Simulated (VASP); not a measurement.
ZrS2: single point with PBE+D3(BJ)

ZrS2, a slab with vacuum:

```
Zr S
1.0
     3.71000    0.00000    0.00000
    -1.85500    3.21295    0.00000
     0.00000    0.00000   32.00000
Zr S
1 2
Direct
  0.00000 0.00000 0.50000
  0.33333 0.66667 0.54558
  0.66667 0.33333 0.45442
```

```yaml
Program: VASP 6.6.1
Task: single point
Functional: PBE
Dispersion: D3(BJ)
Potentials_or_basis: VASP PAW PBE potentials, release 64 (Zr_sv, S)
Cutoff: 400 eV
k_mesh: 9 × 9 × 1
Occupations: gaussian, width 0.02 eV
Spin: no spin polarisation
Dipole_correction: yes
Further_INCAR_settings: ALGO = Normal; EDIFF = 1e-06; NBANDS = 19; NELMDL = -8
```

| Quantity | Value |
| --- | --- |
| Largest force | 0.297 eV/Å |
| Band gap on the k mesh | 1.23 eV (least direct gap 1.69 eV) |
| Dispersion energy per atom | -0.237 eV |

Forces in eV/Å, atoms in the order of the input:
```
Zr   0.000  0.000  0.000
S    0.000  0.000 -0.297
S    0.000  0.000  0.297
```

Levels at points of the mesh, in eV from the valence-band top:
```tsv
k point	band 8	band 9	band 10	band 11	band 12	band 13	band 14	band 15	band 16	band 17
(0.00, 0.00, 0.00)	-2.53	-2.53	-0.75	0.00	0.00	1.69	1.69	2.59	5.14	5.14
```

Run time: 110 s on 1 thread of Intel(R) Xeon(R) Platinum 8488C (Sapphire Rapids), on a shared host, peak memory 0.36 GiB.
